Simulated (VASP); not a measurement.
Here is a VASP 6.6.1 calculation.

Contents of INCAR:

```
PREC = Accurate
ENCUT = 500
EDIFF = 1E-6
ISMEAR = -1
SIGMA = 0.05
LREAL = F
LASPH = T
NELM = 120
ALGO = Normal
ISIF = 2
LWAVE = F
LCHARG = F
GGA = PE
NBANDS = 11
GGA_COMPAT = F
```

The input KPOINTS:

```
Automatic mesh
0
Gamma
  4 4 4
```

The input POSCAR:

```
AlP
1.0
    0.0000000000      2.7255000000      2.7255000000
    2.7255000000      0.0000000000      2.7255000000
    2.7255000000      2.7255000000      0.0000000000
P Al
1 1
Direct
    0.7500000000      0.7500000000      0.7500000000
    0.0000000000      0.0000000000      0.0000000000
```

Potentials or basis: VASP PAW PBE potentials, release 64 (P, Al).

Launch:

```bash
$ cat potpaw_PBE.64/P/POTCAR potpaw_PBE.64/Al/POTCAR > POTCAR
$ mpirun -np 1 vasp_std > vasp.out
```

Question: What does it give for the pressure?

Answer: 3.1 GPa.

Question: Predict the band gap on the k mesh.

Answer: 1.55 eV (least direct gap 3.34 eV).

Caveat: the k points lie up to 0.50 Å⁻¹ apart. PBE gaps usually lie below the measured ones, often by a third to a half.

Run time: the PBE single point behind this (2 atoms in its input) needed 6.2 s on one MPI rank of Intel Xeon 8259CL. The host was shared with other jobs.
